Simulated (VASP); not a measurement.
# O (Fd-3m) in VASP: further runs, part 2 of 2

VASP 6.6.1. Earlier steps stand in the parts before.

## 3. Single point, r2SCAN

This run uses another cell than the first one, of 11.11 Å³/atom.

File POSCAR:

```
O
1.0
    0.0000000000      2.2313247962      2.2313247962
    2.2313247962      0.0000000000      2.2313247962
    2.2313247962      2.2313247962      0.0000000000
O
2
Direct
    0.0000000000      0.0000000000      0.0000000000
    0.2500000000      0.2500000000      0.2500000000
```

File INCAR.step1:

```
PREC     = Accurate       # precision mode
ENCUT    = 520            # plane-wave cutoff, eV
ISMEAR   = -1             # smearing method
SIGMA    = 0.1            # smearing width, eV
LREAL    = False          # projectors in reciprocal space
LASPH    = True           # aspherical terms in the spheres
NELM     = 100            # most SCF steps
NBANDS   = 13             # bands
GGA      = PE             # functional
ALGO     = Normal         # electronic algorithm
EDIFF    = 1E-4           # SCF threshold, eV
LWAVE    = True           # write WAVECAR
LCHARG   = False          # write CHGCAR
```

File INCAR.step2:

```
PREC     = Accurate       # precision mode
ENCUT    = 520            # plane-wave cutoff, eV
EDIFF    = 1E-6           # SCF threshold, eV
ISMEAR   = -1             # smearing method
SIGMA    = 0.1            # smearing width, eV
LREAL    = False          # projectors in reciprocal space
LASPH    = True           # aspherical terms in the spheres
NELM     = 100            # most SCF steps
ALGO     = Normal         # electronic algorithm
ISIF     = 2              # what is computed and relaxed
LWAVE    = False          # write WAVECAR
LCHARG   = False          # write CHGCAR
METAGGA  = R2SCAN         # meta-GGA
LMIXTAU  = True         
NBANDS   = 13             # bands
ISTART   = 1
```

File KPOINTS:

```
Automatic mesh
0
Gamma
  13 13 13
```

Potentials or basis: VASP PAW PBE potentials, release 64 (O).

The run is started by

```bash
$ cat potpaw_PBE.64/O/POTCAR > POTCAR
$ cp INCAR.step1 INCAR
$ mpirun -np 1 vasp_std > vasp.out
$ cp INCAR.step2 INCAR
$ mpirun -np 1 vasp_std > vasp.out
```

OUTCAR:

```text
PREC = Accurate
   ENCUT = 520
   EDIFF = 1E-6
   ISMEAR = -1
   LREAL = False
   LASPH = True
   NELM = 100
   ISIF = 2
   METAGGA = R2SCAN
   ISTART = 1

 ion  position               nearest neighbor table
   1  0.000  0.000  0.000-   2 1.93   2 1.93   2 1.93   2 1.93
   2  0.250  0.250  0.250-   1 1.93   1 1.93   1 1.93   1 1.93

  LATTYP: Found a face centered cubic cell.
 ALAT       =     4.4626495924

  Lattice vectors:

 A1 = (   0.0000000000,   2.2313247962,   2.2313247962)
[... 560 lines left out ...]
      6      -0.6272      1.85537
      7       0.3907      0.00097
      8       0.8102      0.00001
      9      12.9139      0.00000
     10      15.6438      0.00000
     11      20.9672      0.00000
     12      21.2271      0.00000
     13      28.1076      0.00000

 [... further k-points ...]
[... 5 lines left out ...]
  --------------------------------------------------------------------------------------
  -------------------------------------------------------------------------------------
  Total       -1.2234554     -1.2234554     -1.2234554      0.0000000      0.0000000      0.0000000
  in kB      -88.2227000    -88.2227000    -88.2227000      0.0000000      0.0000000      0.0000000
  external PRESSURE =     -88.2227000 kB  Pullay stress =       0.0000000 kB

 VOLUME and BASIS-vectors are now :
 -----------------------------------------------------------------------------
  energy-cutoff  :      520.00
  volume of cell :       22.22
      direct lattice vectors                 reciprocal lattice vectors
     0.000000000  2.231324796  2.231324796    -0.224082124  0.224082124  0.224082124
     2.231324796  0.000000000  2.231324796     0.224082124 -0.224082124  0.224082124
     2.231324796  2.231324796  0.000000000     0.224082124  0.224082124 -0.224082124

 POSITION                                       TOTAL-FORCE (eV/Angst)
 -----------------------------------------------------------------------------------
      0.00000      0.00000      0.00000         0.000000     -0.000000     -0.000000
      1.11566      1.11566      1.11566        -0.000000      0.000000      0.000000
 -----------------------------------------------------------------------------------
    total drift:                               -0.000000      0.000000      0.000000

  FREE ENERGIE OF THE ION-ELECTRON SYSTEM (eV)
  ---------------------------------------------------
  free  energy   TOTEN  =        -7.4648827954 eV

  energy  without entropy=       -7.4189202495  energy(sigma->0) =       -7.44190152
```

OSZICAR.step1:

```text
N       E                     dE             d eps       ncg     rms          rms(c)
DAV:   1     0.348237076357E+02    0.34824E+02   -0.64038E+03  2208   0.859E+02
DAV:   2    -0.512274809048E+01   -0.39946E+02   -0.37913E+02  2650   0.177E+02
DAV:   3    -0.619715144394E+01   -0.10744E+01   -0.10638E+01  2674   0.262E+01
DAV:   4    -0.619996376985E+01   -0.28123E-02   -0.28122E-02  2684   0.166E+00
DAV:   5    -0.619997354940E+01   -0.97795E-05   -0.97793E-05  2509   0.895E-02    0.604E-01
DAV:   6    -0.620142612501E+01   -0.14526E-02   -0.88342E-04  2724   0.335E-01    0.362E-01
DAV:   7    -0.620278904364E+01   -0.13629E-02   -0.11152E-03  2759   0.401E-01    0.424E-02
DAV:   8    -0.620280034122E+01   -0.11298E-04   -0.11257E-04  2112   0.872E-02
   1 F= -.62028003E+01 E0= -.61784151E+01  d E =-.487705E-01
```

It took 42 s on 1 thread of Intel Xeon Platinum 8488C (Sapphire Rapids), shared host; peak memory 0.14 GiB.

Results:

```yaml
Free_energy: -7.4649 eV
Pressure: -8.8 GPa
Band_gap_on_the_k_mesh: zero (bands 6 and 7 overlap by 1.04 eV)
```

Caveat: the cell stands under tension; the PAW data sets were made with another functional, which shifts forces and pressure a little.

## 4. Single point, r2SCAN

This run uses another cell than the first one, of 10.79 Å³/atom.

File POSCAR:

```
O
1.0
    0.0000000000      2.2096600805      2.2096600805
    2.2096600805      0.0000000000      2.2096600805
    2.2096600805      2.2096600805      0.0000000000
O
2
Direct
    0.0000000000      0.0000000000      0.0000000000
    0.2500000000      0.2500000000      0.2500000000
```

File INCAR.step1:

```
SYSTEM = O
PREC = Accurate
ENCUT = 520
ISMEAR = -1
SIGMA = 0.1
LREAL = .False.
LASPH = .True.
NELM = 60
NBANDS = 13
GGA = PE
ALGO = Normal
EDIFF = 1E-4
LWAVE = .True.
LCHARG = .False.
```

File INCAR.step2:

```
SYSTEM = O
PREC = Accurate
ENCUT = 520
EDIFF = 1E-7
ISMEAR = -1
SIGMA = 0.1
LREAL = .False.
LASPH = .True.
NELM = 60
ALGO = Normal
ISIF = 2
LWAVE = .False.
LCHARG = .False.
METAGGA = R2SCAN
LMIXTAU = .True.
NBANDS = 13
ISTART = 1
```

File KPOINTS:

```
regular mesh
0
Gamma
  13 13 13
  0 0 0
```

The run is started by

```bash
$ cat potpaw_PBE.64/O/POTCAR > POTCAR
$ cp INCAR.step1 INCAR
$ mpirun -np 1 vasp_std > vasp.out
$ cp INCAR.step2 INCAR
$ mpirun -np 1 vasp_std > vasp.out
```

Run time: 35 s. Hardware: 1 thread of Intel Xeon 8481C, shared host; peak memory 0.15 GiB.

The run converged. Its results:

```
Free energy            : -7.4931 eV
Pressure               : -5.8 GPa
Band gap on the k mesh : zero (bands 6 and 7 overlap by 1.09 eV)
```

Levels at points of the mesh, in eV from the Fermi level:
```
           k point  band 3  band 4  band 5  band 6  band 7  band 8  band 9  band 10
(0.00, 0.00, 0.00)   -3.88   -3.88   -3.88   -0.65   -0.65   -0.65   10.12    24.34
```

Caveat: the cell stands under tension; the PAW data sets were made with another functional, which shifts forces and pressure a little.

## 5. The runs side by side

| cell | gap on the mesh (eV) | pressure (GPa) |
| --- | --- | --- |
| a = 3.062 Å, angles 60.0°, 2 atoms | none | 1.9 |
| a = 3.156 Å, angles 60.0°, 2 atoms | none | -8.8 |
| a = 3.125 Å, angles 60.0°, 2 atoms | none | -5.8 |

Alike in all rows: task single point; level r2SCAN; potentials or basis VASP PAW PBE potentials, release 64 (O); no spin polarisation; k mesh 13 × 13 × 13; cutoff (eV) 520; smearing fermi-dirac 0.1 eV.

Caveats: the PAW data sets were made with another functional, which shifts forces and pressure a little; the cell stands under tension (at least some runs).

Absolute energies hang on the potentials; compare differences alone.
